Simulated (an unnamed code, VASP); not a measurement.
## Cu: VASP beside the unnamed code

```
Cu
1.0
     7.45251    1.80750    0.00000
     0.00000    3.61500    0.00000
     0.00000    0.00000   24.08281
Cu
24
Direct
  0.99069 0.00466 0.29427
  0.76156 0.61922 0.31080
  0.52898 0.23551 0.32764
  0.29504 0.85248 0.34263
  0.06352 0.46824 0.36035
  0.82127 0.08937 0.38149
  0.58331 0.70834 0.39939
  0.34973 0.32514 0.41680
  0.11639 0.94180 0.43534
  0.88183 0.55909 0.45395
  0.64603 0.17699 0.47258
  0.41086 0.79457 0.49113
  0.17738 0.41131 0.50887
  0.94221 0.02890 0.52742
  0.70641 0.64680 0.54605
  0.47184 0.26408 0.56466
  0.23851 0.88075 0.58320
  0.00492 0.49754 0.60061
  0.76697 0.11652 0.61851
  0.52472 0.73764 0.63965
  0.29320 0.35340 0.65737
  0.05926 0.97037 0.67236
  0.82668 0.58666 0.68920
  0.59755 0.20123 0.70573
```

Alike in both runs: functional PBE; k mesh 12 × 12 × 1; occupations gaussian, width 0.1 eV; no spin polarisation.

The unnamed code relaxed the structure, and its values are those at the end. VASP's run is a single point on that final structure, the one shown.

```csv
,VASP,unnamed code
version,VASP 6.6.1,unnamed code
potentials or method,"VASP PAW PBE potentials, release 64 (Cu)","scalar-relativistic, plane waves, PAW"
plane-wave cutoff (eV),520,420
valence electrons in the cell,264,456
```

```csv
,VASP,unnamed code,unnamed code less VASP
gap on the k mesh at the Fermi level (eV),none,none,-
rms of the force components (eV/Å),0.009,0.001,-0.0085
```

A gap of «none» marks a metal or a gap that the smearing closes. VASP's potentials hold 264 valence electrons a cell and the unnamed code's 456, so a difference there can come from the potentials and not from the codes. The unnamed code's warnings: xc potential rough in thin density.

Time and hardware:

- unnamed code: 213 s of wall time on 8 threads of an Intel Xeon 6975P-C (Granite Rapids), started by `dft run input.yaml --threads 8 --pin off --max-ram 20480MiB --backend cpu --events-out ev --progress --plain --runs-dir out`.

Each time is that of a single run on a shared host, so it is rough. The unnamed code's time covers its whole relaxation, of 5 steps. The unnamed code was a development build. These times show the scale of the cost.
